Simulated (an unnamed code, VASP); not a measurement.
H5Pt: VASP beside the unnamed code

```
CELL_PARAMETERS angstrom
3.44619 0.00000 0.00000
-1.72310 2.98449 0.00000
0.00000 0.00000 5.85931
ATOMIC_POSITIONS crystal
H 0.50000 0.00000 0.00000
H 0.00000 0.50000 0.00000
H 0.50000 0.50000 0.00000
H 0.33333 0.66667 0.50000
H 0.66667 0.33333 0.50000
Pt 0.00000 0.00000 0.00000
```

Alike in both runs: functional PBE; k mesh 12 × 12 × 8; occupations gaussian, width 0.1 eV; no spin polarisation.

The unnamed code relaxed the structure, and its values are those at the end. VASP's run is a single point on that final structure, the one shown.

|  | VASP | unnamed code |
| --- | --- | --- |
| version | VASP 6.6.1 | unnamed code |
| potentials or method | VASP PAW PBE potentials, release 64 (H, Pt_sv_GW) | scalar-relativistic, plane waves, PAW |
| plane-wave cutoff (eV) | 570 | 420 |
| valence electrons in the cell | 23 | 23 |

|  | VASP | unnamed code | unnamed code less VASP |
| --- | --- | --- | --- |
| gap on the k mesh at the Fermi level (eV) | none | none | - |
| pressure (GPa) | -0.4 | 0.0 | +0.45 |

A gap of «none» marks a metal or a gap that the smearing closes.

Neither program's run includes spin-orbit coupling.

Run times:

|  | VASP | unnamed code |
| --- | --- | --- |
| wall time | not given | 30 s |
| run on | 1 core | 1 thread |
| processor | AMD EPYC 7R43 (Zen 3) | Arm Neoverse V2 |
| launch command | `mpirun -np 1 vasp_std > vasp.out` | `dft run input.yaml --threads 1 --pin off --max-ram 2048MiB --backend cpu --events-out ev --progress --plain --runs-dir out` |

Each run was timed once on a shared host, so it is rough. The unnamed code's time covers its whole relaxation, of 8 steps. The unnamed code was a development build.
